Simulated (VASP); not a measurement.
# Ni: single point with LDA

Crystal: Ni.

```
Ni
1.0
     0.00000    2.36519    2.36519
     2.36519    0.00000    2.36519
     2.36519    2.36519    0.00000
Ni
2
Direct
  0.12500 0.12500 0.12500
  0.87500 0.87500 0.87500
```

This cell differs from its parent crystal: volume scaled by 0.88.

| Quantity | Value |
| --- | --- |
| Program | VASP 6.6.1 |
| Task | single point |
| Functional | LDA |
| Potentials or basis | VASP PAW LDA potentials, release 64 (Ni) |
| Cutoff | 520 eV |
| k mesh | 12 × 12 × 12 |
| Occupations | fermi-dirac, width 0.1 eV |
| Spin | no spin polarisation |
| Dipole correction | no |
| Further INCAR settings | ALGO = Normal; EDIFF = 1e-06; NBANDS = 17 |

```json
{
 "Pressure": "19.8 GPa",
 "Band gap on the k mesh": "zero (band 10 reaches 6.80 eV, above the bottom of band 11 at 6.40 eV)"
}
```

Levels at points of the mesh, in eV from the Fermi level:
| k point | band 8 | band 9 | band 10 | band 11 | band 12 | band 13 |
| --- | --- | --- | --- | --- | --- | --- |
| (0.00, 0.00, 0.00) | -1.47 | -1.47 | -0.07 | -0.07 | 14.03 | 14.03 |
| (0.50, 0.00, 0.00) | -0.98 | -0.98 | -0.29 | -0.29 | 1.23 | 10.19 |
| (0.50, 0.50, 0.00) | -1.76 | -0.11 | -0.11 | 1.68 | 1.68 | 5.04 |

Wall time 16 s on 1 thread of Intel(R) Xeon(R) 6975P-C (Granite Rapids), on a shared host, peak memory 0.15 GiB.

Caveat: the run has no spin polarisation. Spin polarisation is off, so any magnetic state and its effect on volume and gap are missing.
